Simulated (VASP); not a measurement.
The system is Hg2O.

```
Hg O
1.0
     3.67031    0.00000    0.00000
    -1.83516    3.17859    0.00000
     0.00000    0.00000    4.66116
Hg O
2 1
Direct
  0.33333 0.66667 0.25000
  0.66667 0.33333 0.75000
  0.00000 0.00000 0.00000
```

The cell was generated, and may not be a known phase.

| Item | Value |
| --- | --- |
| Program | VASP 6.6.1 |
| Task | relaxation of cell and atoms |
| Functional | PBE |
| Potentials or basis | VASP PAW PBE potentials, release 64 (Hg, O) |
| Cutoff | 600 eV |
| k mesh | 4 × 4 × 3 |
| Occupations | gaussian, width 0.15 eV |
| Spin | no spin polarisation |

At the start: pressure 5.7 GPa; volume 18.13 Å³/atom.

Problem. Where does the relaxation end?

Solution. Over 10 steps the energy falls by 121.8 meV/atom and the volume is 18.16 Å³/atom (+0.2 %); space group P-3m1 (No. 164, to 0.1 Å) before and after.

The path:
| step | energy change (eV) | largest force (eV/Å) | pressure (GPa) | volume (Å³) |
| --- | --- | --- | --- | --- |
| 1 | 0.0000 | 1.6848 | 5.73 | 54.38 |
| 2 | -0.1982 | 0.5653 | -3.52 | 59.64 |
| 3 | -0.1992 | 0.6316 | -3.04 | 59.24 |
| 4 | -0.2892 | 0.4060 | -2.14 | 57.39 |
| 5 | -0.3404 | 0.1216 | -0.02 | 54.98 |
| 6 | -0.3404 | 0.0946 | -0.12 | 55.07 |
| 7 | -0.3520 | 0.0488 | 0.09 | 54.81 |
| 8 | -0.3641 | 0.0715 | 0.79 | 54.04 |
| 9 | -0.3616 | 0.0368 | -1.15 | 55.20 |
| 10 | -0.3653 | 0.0309 | 0.04 | 54.47 |

Final structure:
```
Hg O
1.0
     3.53579    0.00000    0.00000
    -1.76790    3.06209    0.00000
     0.00000    0.00000    5.03064
Hg O
2 1
Direct
  0.33333 0.66667 0.28806
  0.66667 0.33333 0.71194
  0.00000 0.00000 0.00000
```

Caveat: the k points lie up to 0.51 Å⁻¹ apart in the final cell.

Timing: the PBE cell relaxation behind this (3 atoms in its input) needed 2.3 min on one MPI rank of Intel Xeon (Emerald Rapids). Command: `mpirun -np 1 vasp_std > vasp.out`. The host was shared, so the time is rough.
